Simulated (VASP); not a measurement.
# TaAs in VASP: single point with PBE

Aim: the single point of TaAs with PBE.

All numbers are computed with VASP 6.6.1; they aren't measurements. Logs are shortened: lines on timing, memory, paths and dates and some standing lists are left out, and cuts for length are marked.

## (1) The cell of the first run

The cell holds a sheet with vacuum, 2 atoms: a = 3.571 Å, b = 3.571 Å, c = 23.800 Å, α = 90.00°, β = 90.00°, γ = 90.00°.

The cell was generated, and may not be a known phase.

## (2) Single point, PBE

INCAR reads:

```
ALGO = Normal
DIPOL = 0.5 0.5 0.294
EDIFF = 1E-6
ENCUT = 400
GGA = PE
GGA_COMPAT = False
IDIPOL = 3
ISIF = 2
ISMEAR = 0
LASPH = True
LCHARG = False
LDIPOL = True
LREAL = False
LWAVE = False
NBANDS = 15
NELM = 120
NELMDL = -8
PREC = Accurate
SIGMA = 0.1
```

KPOINTS reads:

```
k-points
0
Gamma
  6 6 1
```

POSCAR reads:

```
TaAs
1.0
    3.5409653667      0.4631871016      0.0000000000
   -0.4631677309      3.5409679005      0.0000000000
    0.0000000000      0.0000000000     23.8000000000
Ta As
1 1
Direct
    0.0000000000      0.0000000000      0.2941176471
    0.5000000000      0.5000000000      0.2941176471
```

Potentials or basis: VASP PAW PBE potentials, release 64 (Ta_pv, As).

Started as:

```sh
cat potpaw_PBE.64/Ta_pv/POTCAR potpaw_PBE.64/As/POTCAR > POTCAR
mpirun -np 1 vasp_std > vasp.out
```

OUTCAR:

```text
EDIFF = 1E-6
   ENCUT = 400
   GGA = PE
   ISIF = 2
   ISMEAR = 0
   LASPH = True
   LREAL = False
   NELM = 120
   NELMDL = -8
   PREC = Accurate

 ion  position               nearest neighbor table
   1  0.000  0.000  0.294-   2 2.53   2 2.53   2 2.53   2 2.53
   2  0.500  0.500  0.294-   1 2.53   1 2.53   1 2.53   1 2.53

  LATTYP: Found a simple tetragonal cell.
 ALAT       =     3.5711311960
 C/A-ratio  =     6.6645549249

  Lattice vectors:

 A1 = (   3.5409653667,   0.4631871016,   0.0000000000)
 A2 = (  -0.4631677309,   3.5409679005,   0.0000000000)
 A3 = (   0.0000000000,   0.0000000000,  23.8000000000)

Analysis of symmetry for initial positions (statically):
=====================================================================
 Subroutine PRICEL returns:
 Original cell was already a primitive cell.

 Routine SETGRP: Setting up the symmetry group for a
 simple tetragonal supercell.

 Subroutine GETGRP returns: Found 16 space group operations
 (whereof  8 operations were pure point group operations)
 out of a pool of 16 trial point group operations.

The static configuration has the point symmetry C_4v.
 The point group associated with its full space group is D_4h.

Analysis of symmetry for dynamics (positions and initial velocities):
=====================================================================
 Subroutine PRICEL returns:
 Original cell was already a primitive cell.

 Routine SETGRP: Setting up the symmetry group for a
 simple tetragonal supercell.

 Subroutine GETGRP returns: Found 16 space group operations
 (whereof  8 operations were pure point group operations)
 out of a pool of 16 trial point group operations.

The dynamic configuration has the point symmetry C_4v.
 The point group associated with its full space group is D_4h.

 Subroutine INISYM returns: Found 16 space group operations
 (whereof  8 operations are pure point group operations),
 and found     1 'primitive' translations

----------------------------------------------------------------------------------------

                                     Primitive cell

  volume of cell :     303.5209

  direct lattice vectors                    reciprocal lattice vectors
     3.540965367  0.463187102  0.000000000     0.277658120  0.036318398  0.000000000
    -0.463167731  3.540967901  0.000000000    -0.036319917  0.277657921  0.000000000
     0.000000000  0.000000000 23.800000000     0.000000000  0.000000000  0.042016807

  length of vectors
     3.571131196  3.571131196 23.800000000     0.280023316  0.280023316  0.042016807

  position of ions in fractional coordinates (direct lattice)
     0.000000000  0.000000000  0.294117647
     0.500000000  0.500000000  0.294117647

  ion indices of the primitive-cell ions
   primitive index   ion index
                 1           1
                 2           2

----------------------------------------------------------------------------------------

 KPOINTS: k-points

Automatic generation of k-mesh.
 Grid dimensions read from file:
 generate k-points for:    6    6    1

 Generating k-lattice:

  Cartesian coordinates                     Fractional coordinates (reciprocal lattice)
     0.046276353  0.006053066  0.000000000     0.166666667  0.000000000  0.000000000
    -0.006053319  0.046276320  0.000000000     0.000000000  0.166666667  0.000000000
     0.000000000  0.000000000  0.042016807     0.000000000  0.000000000  1.000000000

  Length of vectors
     0.046670553  0.046670553  0.042016807

  Shift w.r.t. Gamma in fractional coordinates (k-lattice)
     0.000000000  0.000000000  0.000000000

 Subroutine IBZKPT returns following result:
 ===========================================

 Found     10 irreducible k-points:

 Following reciprocal coordinates:
            Coordinates               Weight
  0.000000  0.000000  0.000000      1.000000
  0.166667  0.000000  0.000000      4.000000
  0.333333  0.000000  0.000000      4.000000
  0.500000  0.000000  0.000000      2.000000
  0.166667  0.166667  0.000000      4.000000
  0.333333  0.166667  0.000000      8.000000
  0.500000  0.166667  0.000000      4.000000
  0.333333  0.333333  0.000000      4.000000
  0.500000  0.333333  0.000000      4.000000
  0.500000  0.500000  0.000000      1.000000
   k-points           NKPTS =     10   k-points in BZ     NKDIM =     10   number of bands    NBANDS=     15
   number of dos      NEDOS =    301   number of ions     NIONS =      2
   total plane-waves  NPLWV =  92160
   dimension x,y,z NGX =    24 NGY =   24 NGZ =  160
   dimension x,y,z NGXF=    48 NGYF=   48 NGZF=  320
   ions per type =               1   1
   NGX,Y,Z   is equivalent  to a cutoff of  11.17, 11.17, 11.18 a.u.
   NGXF,Y,Z  is equivalent  to a cutoff of  22.35, 22.35, 22.35 a.u.
 SYSTEM =  unknown system
   PREC   = accura    normal or accurate (medium, high low for compatibility)
   ISTART =      0    job   : 0-new  1-cont  2-samecut
   ICHARG =      2    charge: 1-file 2-atom 10-const
   ISPIN  =      1    spin polarized calculation?
   LNONCOLLINEAR =      F non collinear calculations
   LSORBIT =      F    spin-orbit coupling
   LASPH  =      T    aspherical Exc in radial PAW
   ENCUT  =  400.0 eV  29.40 Ry    5.42 a.u.   5.82  5.82 38.81*2*pi/ulx,y,z
   NELM   =    120;   NELMIN=  2; NELMDL= -8     # of ELM steps
   EDIFF  = 0.1E-05   stopping-criterion for ELM
   LREAL  =      F    real-space projection
   EDIFFG = 0.1E-04   stopping-criterion for IOM
   NSW    =      0    number of steps for IOM
   IBRION =     -1    ionic relax: 0-MD 1-quasi-New 2-CG
   NFREE  =      0    steps in history (QN), initial steepest desc. (CG)
   ISIF   =      2    stress and relaxation
   ISYM   =      2    0-nonsym 1-usesym 2-fastsym
   POTIM  = 0.5000    time-step for ionic-motion
   TEBEG  =    0.0;   TEEND  =   0.0 temperature during run
   PSTRESS=    0.0 pullay stress
   NELECT =      16.0000    total number of electrons
   NUPDOWN=      -1.0000    fix difference up-down
   EMIN   =  10.00;   EMAX   =-10.00  energy-range for DOS
   EFERMI =   0.00;   METHOD = LEGACY
   ISMEAR =     0;   SIGMA  =   0.10  broadening in eV -4-tet -1-fermi 0-gaus
   EFERMI_NEDOS =   21; number of points for ismear=-14 and -15
   IALGO  =     38    algorithm
   IMIX   =      4    mixing-type and parameters
     AMIX     =   0.40;   BMIX     =  1.00
     AMIX_MAG =   1.60;   BMIX_MAG =  1.00
  volume/ion in A,a.u.               =     151.76      1024.13
  Fermi-wavevector in a.u.,A,eV,Ry     =   0.613835  1.159981  5.126593  0.376794
  Thomas-Fermi vector in A             =   1.670628
   LORBIT       =      0    0 simple, 1 ext, 2 COOP (PROOUT), +10 PAW based schemes
   GGA     = PE    functional components
   LHFCALC =     F    Hartree Fock is set to
   AEXX    =    0.0000 exact exchange contribution
   IVDW    =     0    specifies the selected vdW correction
   LEPSILON=     F    determine dielectric tensor
   LRPA    =     F    only Hartree local field effects (RPA)
 non-spin polarized calculation
 Gauss-broadening in eV      SIGMA  =   0.10
  energy-cutoff  :      400.00
  volume of cell :      303.52
 maximum number of plane-waves:      5568
 NGX is ok and might be reduce to    24

 dipolmoment           0.000000      0.000000     -0.000000 electrons x Angstroem

 number of electron      15.9999992 magnetization

 dipolmoment           0.000000      0.000000      0.000000 electrons x Angstroem

 Free energy of the ion-electron system (eV)
  ---------------------------------------------------
  ext. energy  EPLUGINS =         0.00000000
  ---------------------------------------------------
  free energy    TOTEN  =       -14.45195022 eV

  energy without entropy =      -14.42645443  energy(sigma->0) =      -14.43920233

 E-fermi :  -3.2082     XC(G=0):  -2.1509

 val. band max:       -3.2296141878   @ k =   0.3333   0.1667   0.0000
 cond. band min:      -3.1520691364   @ k =   0.5000   0.0000   0.0000
 fundamental gap:      0.0775450514
 Fermi energy:        -3.2082233735

 k-point     1 :       0.0000    0.0000    0.0000
  band No.  band energies     occupation
      1     -38.7191      2.00000
      2     -38.7190      2.00000
      3     -38.5994      2.00000
      4     -15.9694      2.00000
      5      -6.1078      2.00000
      6      -5.9360      2.00000
      7      -3.8609      2.00000
      8      -3.6955      2.00000
      9      -3.6954      2.00000
     10      -3.2952      1.78132
     11      -2.5479      0.00000
     12      -2.5479      0.00000
     13       0.7306      0.00000
     14       0.7923      0.00000
     15       1.2456      0.00000

 k-point     2 :       0.1667    0.0000    0.0000
  band No.  band energies     occupation
      1     -38.7462      2.00000
      2     -38.7138      2.00000
      3     -38.5973      2.00000
      4     -15.6178      2.00000
      5      -6.7893      2.00000
      6      -6.2471      2.00000
      7      -5.6300      2.00000
      8      -3.9331      2.00000
      9      -3.6824      2.00000
     10      -2.4740      0.00000
     11      -2.3111      0.00000
     12      -0.7064      0.00000
     13       1.0361      0.00000
     14       1.1946      0.00000
     15       1.8869      0.00000
[... 113 lines left out ...]
      3     -38.5855      2.00000
      4     -14.5097      2.00000
      5      -7.9424      2.00000
      6      -6.9390      2.00000
      7      -5.4738      2.00000
      8      -3.8722      2.00000
      9      -2.8045      0.00000
     10      -2.2690      0.00000
     11      -1.3189      0.00000
     12       0.2815      0.00000
     13       1.0144      0.00000
     14       1.8810      0.00000
     15       3.6090      0.00000

 k-point    10 :       0.5000    0.5000    0.0000
  band No.  band energies     occupation
      1     -38.8082      2.00000
      2     -38.8081      2.00000
      3     -38.5837      2.00000
      4     -14.6466      2.00000
      5      -6.7746      2.00000
      6      -6.7746      2.00000
      7      -4.1845      2.00000
      8      -4.1845      2.00000
      9      -3.9389      2.00000
     10      -2.6946      0.00000
     11      -1.6686      0.00000
     12      -1.0617      0.00000
     13       0.5731      0.00000
     14       2.8541      0.00000
     15       5.2028      0.00000

------------------------ aborting loop because EDIFF is reached ----------------------------------------

 vacuum level on the upper side and lower side of the slab       (xc-potential included)        -0.006        -0.006

  FORCE on cell =-STRESS in cart. coord.  units (eV):
  Direction    XX          YY          ZZ          XY          YZ          ZX
  --------------------------------------------------------------------------------------
  -------------------------------------------------------------------------------------
  Total        0.1333586      0.1333590     -0.0144046      0.0000007      0.0000000      0.0000000
  in kB        0.7039522      0.7039542     -0.0760369      0.0000037      0.0000000      0.0000000
  external PRESSURE =       0.4439565 kB  Pullay stress =       0.0000000 kB

 VOLUME and BASIS-vectors are now :
 -----------------------------------------------------------------------------
  energy-cutoff  :      400.00
  volume of cell :      303.52
      direct lattice vectors                 reciprocal lattice vectors
     3.540965367  0.463187102  0.000000000     0.277658120  0.036318398  0.000000000
    -0.463167731  3.540967901  0.000000000    -0.036319917  0.277657921  0.000000000
     0.000000000  0.000000000 23.800000000     0.000000000  0.000000000  0.042016807

 POSITION                                       TOTAL-FORCE (eV/Angst)
 -----------------------------------------------------------------------------------
      0.00000      0.00000      7.00000        -0.000000      0.000000      0.000000
      1.53890      2.00208      7.00000         0.000000     -0.000000     -0.000000
 -----------------------------------------------------------------------------------
    total drift:                                0.000000      0.000000     -0.000005

  FREE ENERGIE OF THE ION-ELECTRON SYSTEM (eV)
  ---------------------------------------------------
  free  energy   TOTEN  =       -14.4519502198 eV

  energy  without entropy=      -14.4264544335  energy(sigma->0) =      -14.43920233

 vacuum level on the upper side and lower side of the slab         1.426         1.427
```

Wall time 47 s (1 thread of Intel Xeon 8481C, shared host); peak memory 0.3 GiB.

What came out:

```
Free energy            : -14.4520 eV
Band gap on the k mesh : zero (bands 8 and 9 overlap by 0.90 eV)
```

Levels at points of the mesh, in eV from the Fermi level:
```csv
k point,band 6,band 7,band 8,band 9,band 10,band 11
"(0.00, 0.00, 0.00)",-2.73,-0.65,-0.49,-0.49,-0.09,0.66
"(0.50, 0.00, 0.00)",-4.21,-3.44,0.06,0.97,1.51,2.59
"(0.50, 0.50, 0.00)",-3.57,-0.98,-0.98,-0.73,0.51,1.54
```

Caveat: spin-orbit coupling is left out, which moves the levels of the heavy elements.

The gap in the log of VASP goes by the Fermi energy; the results here count the filled bands.